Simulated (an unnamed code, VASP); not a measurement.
**SiC: VASP beside the unnamed code**

POSCAR

```
SiC
1.0
    3.1620000000      0.0000000000      0.0000000000
   -1.5810000000      2.7383723268      0.0000000000
    0.0000000000      0.0000000000     28.0000000000
C Si
1 1
Direct
    0.3333333333      0.6666666667      0.5101964286
    0.6666666667      0.3333333333      0.4898035714
```

INCAR.step1

```
ALGO = Normal ; DIPOL = 0.5 0.5 0.500
EDIFF = 1E-5 ; ENCUT = 580
GGA = PE ; GGA_COMPAT = False
IDIPOL = 3 ; ISMEAR = 0
LASPH = True ; LCHARG = False
LDIPOL = True ; LREAL = False
LWAVE = True ; NBANDS = 11
NELM = 120 ; NELMDL = -8
PREC = Accurate ; SIGMA = 0.02
```

The input INCAR.step2:

```
ALGO = Normal ; DIPOL = 0.5 0.5 0.500
EDIFF = 1E-6 ; ENCUT = 580
GGA_COMPAT = False ; IDIPOL = 3
ISIF = 2 ; ISMEAR = 0
ISTART = 1 ; LASPH = True
LCHARG = True ; LDIPOL = True
LELF = True ; LMIXTAU = True
LREAL = False ; LVACPOTAV = True
LVHAR = True ; LWAVE = False
METAGGA = R2SCAN ; NBANDS = 11
NELM = 120 ; PREC = Accurate
SIGMA = 0.02
```

The input KPOINTS:

```
k-points
0
Gamma
  9 9 1
```

Input for the unnamed code:

```yaml
crystal:
  lattice:
    - [3.162, 0.0, 0.0]
    - [-1.581, 2.7383723268, 0.0]
    - [0.0, 0.0, 28.0]
  atoms:
    - { symbol: C, position: [0.3333333333, 0.6666666667, 0.5101964286] }
    - { symbol: Si, position: [0.6666666667, 0.3333333333, 0.4898035714] }
  periodic: [true, true, false]
basis:
  ecutwfc: 500
kpoints:
  mp_grid: { grid: [9, 9, 1] }
hamiltonian:
  xc: r2scan
scf:
  occupations: { method: gaussian, width: 0.02 }
output:
  forces: true
  stress: true
  eigenvalues: true
```

Alike in both runs: task single point; functional r2SCAN; k mesh 9 × 9 × 1; occupations gaussian, width 0.02 eV; no spin polarisation.

|  | VASP | unnamed code |
| --- | --- | --- |
| version | VASP 6.6.1 | unnamed code |
| potentials or method | VASP PAW PBE potentials, release 64 (C, Si), cutoff 580 eV | scalar-relativistic, plane waves, PAW |
| valence electrons in the cell | 8 | 8 |

VASP gave:

- gap on the k mesh at the Fermi level (eV): 1.44
- least direct gap on the mesh (eV): 1.44
- rms of the force components (eV/Å): 2.169

Task: Estimate the unnamed code's values.

Result: gap on the k mesh at the Fermi level (eV): 1.46; least direct gap on the mesh (eV): 1.46; rms of the force components (eV/Å): 2.163.

VASP's potentials were made for PBE, not for r2SCAN. Atom by atom the forces differ by 0.006 eV/Å (rms over components).

Time and hardware:

|  | VASP | unnamed code |
| --- | --- | --- |
| wall time | not given | 12 s |
| run on | 1 core | 1 thread |
| processor | Intel Xeon 6975P-C (Granite Rapids) | Arm Neoverse V1 |
| launch command | `mpirun -np 1 vasp_std > vasp.out` | `dft run input.yaml --threads 1 --pin off --max-ram 3072MiB --backend cpu --events-out ev --progress --plain --runs-dir out` |

Each run was timed once on a shared host, so it is rough. A time includes anything else that the run computed. The unnamed code was a development build. These times show the scale of the cost.
